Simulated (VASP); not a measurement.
Runs of VASP 6.6.1 on BaSr3. The structure is that of space group I4/mmm (No. 139), or close to it. The cells are those of the table. 

```csv
cell,gap on the mesh (eV),pressure (GPa)
"a = 7.425 Å, angles 131.5, 131.5, 71.0°, 4 atoms",none,(b)
"a = 7.694 Å, angles 131.5, 131.5, 71.0°, 4 atoms",none,-1.3
"a = 7.562 Å, angles 131.5, 131.5, 71.0°, 4 atoms",none,-0.9
"a = 7.355 Å, angles 131.5, 131.5, 71.0°, 4 atoms",none,-0.1
"a = 7.494 Å, angles 131.5, 131.5, 71.0°, 4 atoms",none,(a)
"a = 7.758 Å, angles 131.5, 131.5, 71.0°, 4 atoms",none,-1.5
"a = 7.628 Å, angles 131.5, 131.5, 71.0°, 4 atoms",none,-1.1
```

Alike in all rows: task single point; level PBEsol; potentials or basis VASP PAW PBE potentials, release 64 (Ba_sv, Sr_sv); no spin polarisation; k mesh 5 × 5 × 5; cutoff (eV) 520; smearing fermi-dirac 0.1 eV.

Task: Estimate the missing entries.

Result: (a) -0.6; (b) -0.4.

Caveats: the PAW data sets were made with another functional, which shifts forces and pressure a little; spin-orbit coupling is left out, which moves the levels of the heavy elements.

A k mesh can miss the band edges, and the runs leave out spin-orbit coupling on Ba, Sr.

A gap of «none» marks levels without a gap at the run's occupations.

Run times: 7 timed runs behind this (PBEsol single point; inputs of 4 atoms) took 59 s to 1.7 min of wall time each (median 74 s), on one MPI rank of Intel Xeon 6975P-C (Granite Rapids). Launch command: `mpirun -np 1 vasp_std > vasp.out`. The hosts were shared with other jobs, which can slow a run.
